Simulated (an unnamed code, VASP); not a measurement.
# HfHO2 in VASP and in the unnamed code

File INCAR:

```
ALGO     = Normal         # electronic algorithm
DIPOL    = 0.5 0.5 0.287
EDIFF    = 1E-6           # SCF threshold, eV
ENCUT    = 520            # plane-wave cutoff, eV
GGA      = PE             # functional
GGA_COMPAT= F            
IDIPOL   = 3            
ISIF     = 2              # what is computed and relaxed
ISMEAR   = 0              # smearing method
ISPIN    = 2              # spin polarisation
IVDW     = 12             # dispersion correction
LASPH    = T              # aspherical terms in the spheres
LCHARG   = F              # write CHGCAR
LDIPOL   = T            
LMAXMIX  = 4              # l up to which the mixer works
LORBIT   = 11             # projections on sites
LREAL    = F              # projectors in reciprocal space
LWAVE    = F              # write WAVECAR
MAGMOM   = 0 0 0 1        # initial moments
NBANDS   = 24             # bands
NELM     = 200            # most SCF steps
NELMDL   = -8           
PREC     = Accurate       # precision mode
SIGMA    = 0.05           # smearing width, eV
```

Contents of KPOINTS:

```
k-points
0
Gamma
  9 9 1
```

File POSCAR:

```
HfHO2
1.0
    3.2429183338      0.0000000000      0.0000000000
   -1.6214591669      2.8084496594      0.0000000000
    0.0000000000      0.0000000000     18.9470812416
Hf O H
1 2 1
Direct
    0.0000000000      0.0000000000      0.2624964002
    0.3333333333      0.6666666667      0.3138784896
    0.6666666667      0.3333333333      0.2111143109
    0.5555555556      0.4444444444      0.3592680664
```

Input for the unnamed code:

```yaml
crystal:
  lattice:
    - [3.2429183338, 0.0, 0.0]
    - [-1.6214591669, 2.8084496594, 0.0]
    - [0.0, 0.0, 18.9470812416]
  atoms:
    - { symbol: Hf, position: [0.0, 0.0, 0.2624964002] }
    - { symbol: O, position: [0.3333333333, 0.6666666667, 0.3138784896] }
    - { symbol: O, position: [0.6666666667, 0.3333333333, 0.2111143109] }
    - { symbol: H, position: [0.5555555556, 0.4444444444, 0.3592680664], spin: 1.0 }
basis:
  ecutwfc: 420
kpoints:
  mp_grid: { grid: [9, 9, 1] }
hamiltonian:
  xc: pbe
  pseudopotentials: { kind: paw, paw: { folder: soft_1 } }
  dispersion: d3bj
scf:
  occupations: { method: gaussian, width: 0.05 }
output:
  forces: true
  eigenvalues: true
  populations: true
magnetization:
  spin_polarized: true
efield:
  axis: 3
  dipole_correction: true
  ramp_width: 0.04
```

Alike in both runs: task single point; functional PBE; dispersion D3(BJ); k mesh 9 × 9 × 1; occupations gaussian, width 0.05 eV; collinear spin.

```csv
,VASP,unnamed code
version,VASP 6.6.1,unnamed code
potentials or method,"VASP PAW PBE potentials, release 64 (Hf_pv, O, H)","scalar-relativistic, plane waves, PAW"
plane-wave cutoff (eV),520,420
valence electrons in the cell,23,39
```

```csv
,VASP,unnamed code,unnamed code less VASP
gap on the k mesh at the Fermi level (eV),0.48,0.46,-0.014
least direct gap on the mesh (eV),0.94,0.96,+0.022
rms of the force components (eV/Å),0.682,0.672,-0.0096
net moment per atom (μB),0.25,0.25,0.000
size of the moment on the site where the two differ most (μB),0.27,0.34,+0.066
```

Site moments also hang on the region over which each program counts them. Atom by atom the forces differ by 0.088 eV/Å (rms over components). VASP's potentials hold 23 valence electrons a cell and the unnamed code's 39, so a difference there can come from the potentials and not from the codes. The unnamed code's warnings: stability check not made.

Spin-orbit coupling is off throughout.

Run times:

- unnamed code: 29 s of wall time on 1 thread of an Arm Neoverse V2, started by `dft run input.yaml --threads 1 --pin off --max-ram 3072MiB --backend cpu --events-out ev --progress --plain --runs-dir out`.

Each run was timed once on a shared host, so it is rough. A run may also have computed things that aren't shown. The unnamed code was a development build. These times show the scale of the cost.
